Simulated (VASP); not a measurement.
# BaTiO3 (P4mm) in VASP: further runs

The runs below take BaTiO3 through single point, with PBE.

All numbers are computed with VASP 6.6.1; they aren't measurements. Logs are shortened: lines on timing, memory, paths and dates and some standing lists are left out, and cuts for length are marked.

### Step 1. The cell of the first run

The structure is tetragonal, space group P4mm (No. 99). The conventional cell has a = 3.985 Å, b = 3.985 Å, c = 4.202 Å, α = 90.00°, β = 90.00°, γ = 90.00°. Within 3.7 Å of Ba (site symmetry 4mm) lie 12 O at 2.80 to 2.99 Å and 8 Ti at 3.47 to 3.56 Å. Within 2.4 Å of Ti (site symmetry 4mm) lie 6 O at 1.81 to 2.39 Å. O (site symmetry 2mm) has 2 Ti at 2.00 Å and 4 Ba at 2.80 to 2.99 Å and 8 O at 2.82 to 2.96 Å within 3.0 Å. O (site symmetry 4mm) has 2 Ti at 1.81 to 2.39 Å within 2.4 Å.

### Step 2. Single point, PBE

The input, INCAR:

```
ALGO = Normal
EDIFF = 1E-6
ENCUT = 600
GGA = PE
GGA_COMPAT = F
ISIF = 2
ISMEAR = 0
LASPH = T
LCHARG = F
LREAL = F
LWAVE = F
NBANDS = 28
NELM = 120
PREC = Accurate
SIGMA = 0.02
```

The input, KPOINTS:

```
k-points
0
Gamma
  8 8 6
```

The input, POSCAR:

```
BaTiO3
1.0
    3.9852403883      0.0000000000      0.0000000000
    0.0000000000      3.9852403883      0.0000000000
    0.0000000000      0.0000000000      4.2022426406
Ba Ti O
1 1 3
Direct
    0.5000000000      0.5000000000      0.5913168070
    0.0000000000      0.0000000000      0.1085504069
    0.0000000000      0.5000000000      0.0602096521
    0.5000000000      0.0000000000      0.0602096521
    0.0000000000      0.0000000000      0.5397104720
```

Potentials or basis: VASP PAW PBE potentials, release 64 (Ba_sv, Ti_sv, O).

On the command line:

```console
> cat potpaw_PBE.64/Ba_sv/POTCAR potpaw_PBE.64/Ti_sv/POTCAR potpaw_PBE.64/O/POTCAR > POTCAR
> mpirun -np 1 vasp_std > vasp.out
```

OUTCAR:

```text
EDIFF = 1E-6
   ENCUT = 600
   GGA = PE
   ISIF = 2
   ISMEAR = 0
   LASPH = T
   LREAL = F
   NELM = 120
   PREC = Accurate

 ion  position               nearest neighbor table
   1  0.500  0.500  0.591-   3 2.80   4 2.80   4 2.80   3 2.80   5 2.83   5 2.83   5 2.83   5 2.83
                             3 2.99   4 2.99   3 2.99   4 2.99   2 3.47   2 3.47   2 3.47   2 3.47
   2  0.000  0.000  0.109-   5 1.81   4 2.00   3 2.00   3 2.00   4 2.00   5 2.39   1 3.47   1 3.47
                             1 3.47   1 3.47   1 3.56   1 3.56   1 3.56   1 3.56
   3  0.000  0.500  0.060-   2 2.00   2 2.00   1 2.80   1 2.80   1 2.99   1 2.99
   4  0.500  0.000  0.060-   2 2.00   2 2.00   1 2.80   1 2.80   1 2.99   1 2.99
   5  0.000  0.000  0.540-   2 1.81   2 2.39   1 2.83   1 2.83   1 2.83   1 2.83

  LATTYP: Found a simple tetragonal cell.
 ALAT       =     3.9852403883
 C/A-ratio  =     1.0544514838

  Lattice vectors:

 A1 = (   3.9852403883,   0.0000000000,   0.0000000000)
 A2 = (   0.0000000000,   3.9852403883,   0.0000000000)
 A3 = (   0.0000000000,   0.0000000000,   4.2022426406)

Analysis of symmetry for initial positions (statically):
=====================================================================
 Subroutine PRICEL returns:
 Original cell was already a primitive cell.

 Routine SETGRP: Setting up the symmetry group for a
 simple tetragonal supercell.

 Subroutine GETGRP returns: Found  8 space group operations
 (whereof  8 operations were pure point group operations)
 out of a pool of 16 trial point group operations.

The static configuration has the point symmetry C_4v.

Analysis of symmetry for dynamics (positions and initial velocities):
=====================================================================
 Subroutine PRICEL returns:
 Original cell was already a primitive cell.

 Routine SETGRP: Setting up the symmetry group for a
 simple tetragonal supercell.

 Subroutine GETGRP returns: Found  8 space group operations
 (whereof  8 operations were pure point group operations)
 out of a pool of 16 trial point group operations.

The dynamic configuration has the point symmetry C_4v.

 Subroutine INISYM returns: Found  8 space group operations
 (whereof  8 operations are pure point group operations),
 and found     1 'primitive' translations

----------------------------------------------------------------------------------------

                                     Primitive cell

  volume of cell :      66.7406

  direct lattice vectors                    reciprocal lattice vectors
     3.985240388  0.000000000  0.000000000     0.250925892  0.000000000  0.000000000
     0.000000000  3.985240388  0.000000000     0.000000000  0.250925892  0.000000000
     0.000000000  0.000000000  4.202242641     0.000000000  0.000000000  0.237968172

  length of vectors
     3.985240388  3.985240388  4.202242641     0.250925892  0.250925892  0.237968172

  position of ions in fractional coordinates (direct lattice)
     0.500000000  0.500000000  0.591316807
     0.000000000  0.000000000  0.108550407
     0.000000000  0.500000000  0.060209652
     0.500000000  0.000000000  0.060209652
     0.000000000  0.000000000  0.539710472

  ion indices of the primitive-cell ions
   primitive index   ion index
                 1           1
                 2           2
                 3           3
                 4           4
                 5           5

----------------------------------------------------------------------------------------

 KPOINTS: k-points

Automatic generation of k-mesh.
 Grid dimensions read from file:
 generate k-points for:    8    8    6

 Generating k-lattice:

  Cartesian coordinates                     Fractional coordinates (reciprocal lattice)
     0.031365737  0.000000000  0.000000000     0.125000000  0.000000000  0.000000000
     0.000000000  0.031365737  0.000000000     0.000000000  0.125000000  0.000000000
     0.000000000  0.000000000  0.039661362     0.000000000  0.000000000  0.166666667

  Length of vectors
     0.031365737  0.031365737  0.039661362

  Shift w.r.t. Gamma in fractional coordinates (k-lattice)
     0.000000000  0.000000000  0.000000000

 Subroutine IBZKPT returns following result:
 ===========================================

 Found     60 irreducible k-points:

 Following reciprocal coordinates:
            Coordinates               Weight
  0.000000  0.000000  0.000000      1.000000
  0.125000  0.000000  0.000000      4.000000
  0.250000  0.000000  0.000000      4.000000
  0.375000  0.000000  0.000000      4.000000
  0.500000  0.000000  0.000000      2.000000
  0.125000  0.125000  0.000000      4.000000
[... 16 lines left out ...]
  0.375000  0.125000  0.166667     16.000000
  0.500000  0.125000  0.166667      8.000000
 [... further k-points ...]
   k-points           NKPTS =     60   k-points in BZ     NKDIM =     60   number of bands    NBANDS=     28
   number of dos      NEDOS =    301   number of ions     NIONS =      5
   total plane-waves  NPLWV =  36864
   dimension x,y,z NGX =    32 NGY =   32 NGZ =   36
   dimension x,y,z NGXF=    64 NGYF=   64 NGZF=   72
   ions per type =               1   1   3
   NGX,Y,Z   is equivalent  to a cutoff of  13.35, 13.35, 14.24 a.u.
   NGXF,Y,Z  is equivalent  to a cutoff of  26.70, 26.70, 28.48 a.u.
 SYSTEM =  unknown system
   PREC   = accura    normal or accurate (medium, high low for compatibility)
   ISTART =      0    job   : 0-new  1-cont  2-samecut
   ICHARG =      2    charge: 1-file 2-atom 10-const
   ISPIN  =      1    spin polarized calculation?
   LNONCOLLINEAR =      F non collinear calculations
   LSORBIT =      F    spin-orbit coupling
   LASPH  =      T    aspherical Exc in radial PAW
   ENCUT  =  600.0 eV  44.10 Ry    6.64 a.u.   7.96  7.96  8.39*2*pi/ulx,y,z
   NELM   =    120;   NELMIN=  2; NELMDL= -5     # of ELM steps
   EDIFF  = 0.1E-05   stopping-criterion for ELM
   LREAL  =      F    real-space projection
   EDIFFG = 0.1E-04   stopping-criterion for IOM
   NSW    =      0    number of steps for IOM
   IBRION =     -1    ionic relax: 0-MD 1-quasi-New 2-CG
   NFREE  =      0    steps in history (QN), initial steepest desc. (CG)
   ISIF   =      2    stress and relaxation
   ISYM   =      2    0-nonsym 1-usesym 2-fastsym
   POTIM  = 0.5000    time-step for ionic-motion
   TEBEG  =    0.0;   TEEND  =   0.0 temperature during run
   PSTRESS=    0.0 pullay stress
   NELECT =      40.0000    total number of electrons
   NUPDOWN=      -1.0000    fix difference up-down
   EMIN   =  10.00;   EMAX   =-10.00  energy-range for DOS
   EFERMI =   0.00;   METHOD = LEGACY
   ISMEAR =     0;   SIGMA  =   0.02  broadening in eV -4-tet -1-fermi 0-gaus
   EFERMI_NEDOS =   21; number of points for ismear=-14 and -15
   IALGO  =     38    algorithm
   IMIX   =      4    mixing-type and parameters
     AMIX     =   0.40;   BMIX     =  1.00
     AMIX_MAG =   1.60;   BMIX_MAG =  1.00
  volume/ion in A,a.u.               =      13.35        90.08
  Fermi-wavevector in a.u.,A,eV,Ry     =   1.380272  2.608336 25.921161  1.905152
  Thomas-Fermi vector in A             =   2.505165
   LORBIT       =      0    0 simple, 1 ext, 2 COOP (PROOUT), +10 PAW based schemes
   GGA     = PE    functional components
   LHFCALC =     F    Hartree Fock is set to
   AEXX    =    0.0000 exact exchange contribution
   IVDW    =     0    specifies the selected vdW correction
   LEPSILON=     F    determine dielectric tensor
   LRPA    =     F    only Hartree local field effects (RPA)
 non-spin polarized calculation
 Gauss-broadening in eV      SIGMA  =   0.02
  energy-cutoff  :      600.00
  volume of cell :       66.74
 maximum number of plane-waves:      2260
 NGX is ok and might be reduce to    32

 number of electron      39.9999989 magnetization

 Free energy of the ion-electron system (eV)
  ---------------------------------------------------
  ext. energy  EPLUGINS =         0.00000000
  ---------------------------------------------------
  free energy    TOTEN  =       -40.04722829 eV

  energy without entropy =      -40.04722829  energy(sigma->0) =      -40.04722829

 E-fermi :   3.8357     XC(G=0): -11.0223

 val. band max:        3.7451289655   @ k =   0.5000   0.5000   0.5000
 cond. band min:       5.5338519045   @ k =   0.0000   0.0000   0.0000
 fundamental gap:      1.7887229389
 Fermi energy:         3.8357226178

 k-point     1 :       0.0000    0.0000    0.0000
  band No.  band energies     occupation
      1     -52.9069      2.00000
      2     -29.2438      2.00000
      3     -29.1043      2.00000
      4     -29.1043      2.00000
      5     -21.4455      2.00000
      6     -13.2718      2.00000
[... 20 lines left out ...]
     27       8.8219      0.00000
     28      10.4005      0.00000

 k-point     2 :       0.1250    0.0000    0.0000
  band No.  band energies     occupation
      1     -52.9067      2.00000
      2     -29.2435      2.00000
      3     -29.1122      2.00000
      4     -29.1040      2.00000
      5     -21.4298      2.00000
      6     -13.2761      2.00000
[... 20 lines left out ...]
     27       9.1102      0.00000
     28      10.7762      0.00000

 k-point     3 :       0.2500    0.0000    0.0000
  band No.  band energies     occupation
      1     -52.9063      2.00000
      2     -29.2427      2.00000
      3     -29.1311      2.00000
      4     -29.1033      2.00000
      5     -21.3914      2.00000
      6     -13.3274      2.00000
[... 20 lines left out ...]
     27       9.8184      0.00000
     28      11.6814      0.00000

 k-point     4 :       0.3750    0.0000    0.0000
  band No.  band energies     occupation
      1     -52.9060      2.00000
      2     -29.2419      2.00000
      3     -29.1500      2.00000
      4     -29.1026      2.00000
      5     -21.3524      2.00000
      6     -13.4166      2.00000
[... 20 lines left out ...]
     27      10.6419      0.00000
     28      11.5942      0.00000

 k-point     5 :       0.5000    0.0000    0.0000
  band No.  band energies     occupation
      1     -52.9058      2.00000
      2     -29.2416      2.00000
      3     -29.1577      2.00000
      4     -29.1023      2.00000
      5     -21.3360      2.00000
      6     -13.4598      2.00000
[... 20 lines left out ...]
     27      11.0610      0.00000
     28      11.5605      0.00000

 k-point     6 :       0.1250    0.1250    0.0000
  band No.  band energies     occupation
      1     -52.9066      2.00000
      2     -29.2432      2.00000
      3     -29.1121      2.00000
      4     -29.1117      2.00000
      5     -21.4148      2.00000
      6     -13.2704      2.00000
[... 463 lines left out ...]
      5     -21.3987      2.00000
      6     -13.2426      2.00000
[... 20 lines left out ...]
     27       9.7187      0.00000
     28      11.2003      0.00000

 k-point    22 :       0.2500    0.1250    0.1667
  band No.  band energies     occupation
      1     -52.9061      2.00000
      2     -29.2495      2.00000
      3     -29.1304      2.00000
      4     -29.1108      2.00000
      5     -21.3644      2.00000
      6     -13.2310      2.00000
[... 20 lines left out ...]
     27      10.3083      0.00000
     28      11.4856      0.00000

 k-point    23 :       0.3750    0.1250    0.1667
  band No.  band energies     occupation
      1     -52.9057      2.00000
      2     -29.2486      2.00000
      3     -29.1491      2.00000
      4     -29.1101      2.00000
      5     -21.3295      2.00000
      6     -13.2692      2.00000
[... 20 lines left out ...]
     27      11.0710      0.00000
     28      11.8823      0.00000

 k-point    24 :       0.5000    0.1250    0.1667
  band No.  band energies     occupation
      1     -52.9055      2.00000
      2     -29.2482      2.00000
      3     -29.1568      2.00000
      4     -29.1098      2.00000
      5     -21.3149      2.00000
      6     -13.2950      2.00000
[... 20 lines left out ...]
     27      11.3994      0.00000
     28      12.0208      0.00000

 [... further k-points ...]

------------------------ aborting loop because EDIFF is reached ----------------------------------------

  FORCE on cell =-STRESS in cart. coord.  units (eV):
  Direction    XX          YY          ZZ          XY          YZ          ZX
  --------------------------------------------------------------------------------------
  -------------------------------------------------------------------------------------
  Total        0.5868154      0.5868154      0.6025343      0.0000000      0.0000000      0.0000000
  in kB       14.0871108     14.0871108     14.4644588      0.0000000      0.0000000      0.0000000
  external PRESSURE =      14.2128934 kB  Pullay stress =       0.0000000 kB

 VOLUME and BASIS-vectors are now :
 -----------------------------------------------------------------------------
  energy-cutoff  :      600.00
  volume of cell :       66.74
      direct lattice vectors                 reciprocal lattice vectors
     3.985240388  0.000000000  0.000000000     0.250925892  0.000000000  0.000000000
     0.000000000  3.985240388  0.000000000     0.000000000  0.250925892  0.000000000
     0.000000000  0.000000000  4.202242641     0.000000000  0.000000000  0.237968172

 POSITION                                       TOTAL-FORCE (eV/Angst)
 -----------------------------------------------------------------------------------
      1.99262      1.99262      2.48486         0.000000     -0.000000     -0.048324
      0.00000      0.00000      0.45616         0.000000     -0.000000     -0.080543
      0.00000      1.99262      0.25302        -0.000000      0.000000      0.025046
      1.99262      0.00000      0.25302         0.000000     -0.000000      0.025046
      0.00000      0.00000      2.26799         0.000000     -0.000000      0.078774
 -----------------------------------------------------------------------------------
    total drift:                                0.000000      0.000000     -0.000061

  FREE ENERGIE OF THE ION-ELECTRON SYSTEM (eV)
  ---------------------------------------------------
  free  energy   TOTEN  =       -40.0472282914 eV

  energy  without entropy=      -40.0472282914  energy(sigma->0) =      -40.04722829
```

Run time: 78 s. Hardware: 1 thread of Intel Xeon (Emerald Rapids), shared host; peak memory 0.28 GiB.

Results:

```
Free energy            : -40.0472 eV
Pressure               : 1.4 GPa
Largest force          : 0.081 eV/Å
Band gap on the k mesh : 1.79 eV (least direct gap 2.36 eV)
```

Forces on the atoms (eV/Å):
```
Ba   0.000  0.000 -0.048
Ti   0.000  0.000 -0.081
O    0.000  0.000  0.025
O    0.000  0.000  0.025
O    0.000  0.000  0.079
```

Caveat: spin-orbit coupling is left out, which moves the levels of the heavy elements. A k mesh can miss the band edges.

### Step 3. Single point, PBE

The input, INCAR:

```
PREC = Accurate ; ENCUT = 600
EDIFF = 1E-6 ; ISMEAR = 0
SIGMA = 0.02 ; LREAL = False
LASPH = True ; NELM = 120
ALGO = Normal ; ISIF = 2
LWAVE = False ; LCHARG = True
GGA = PE ; LELF = True
LVHAR = True ; NBANDS = 28
GGA_COMPAT = False
```

The input, KPOINTS:

```
regular mesh
0
Gamma
  8 8 8
```

POSCAR is that of step 2.

Potentials or basis: VASP PAW PBE potentials, release 64 (Ba_sv, Ti_sv, O).

On the command line:

```console
> cat potpaw_PBE.64/Ba_sv/POTCAR potpaw_PBE.64/Ti_sv/POTCAR potpaw_PBE.64/O/POTCAR > POTCAR
> mpirun -np 1 vasp_std > vasp.out
```

It took 1.9 min on 1 thread of Intel Xeon (Emerald Rapids), shared host; peak memory 0.31 GiB.

It converged, with:

```yaml
Free_energy: -40.0473 eV
Pressure: 1.4 GPa
Largest_force: 0.081 eV/Å
Band_gap_on_the_k_mesh: 1.79 eV (least direct gap 2.36 eV)
```

Forces on the atoms (eV/Å):
```
Ba   0.000  0.000 -0.048
Ti   0.000  0.000 -0.081
O    0.000  0.000  0.025
O    0.000  0.000  0.025
O    0.000  0.000  0.079
```

Levels at points of the mesh, in eV from the valence-band top:
```csv
k point,band 18,band 19,band 20,band 21,band 22,band 23
"(0.00, 0.00, 0.00)",-0.94,-0.57,-0.57,1.79,2.44,2.44
"(0.50, 0.00, 0.00)",-1.72,-1.59,-1.35,2.51,3.42,3.52
"(0.50, 0.50, 0.00)",-1.17,-1.17,-0.06,3.56,3.56,3.90
"(0.00, 0.00, 0.50)",-2.00,-0.74,-0.74,1.91,3.43,3.43
"(0.50, 0.00, 0.50)",-1.18,-1.09,-0.53,3.44,3.47,3.70
"(0.50, 0.50, 0.50)",-0.46,-0.46,0.00,3.94,3.94,4.06
```

Caveat: spin-orbit coupling is left out, which moves the levels of the heavy elements.
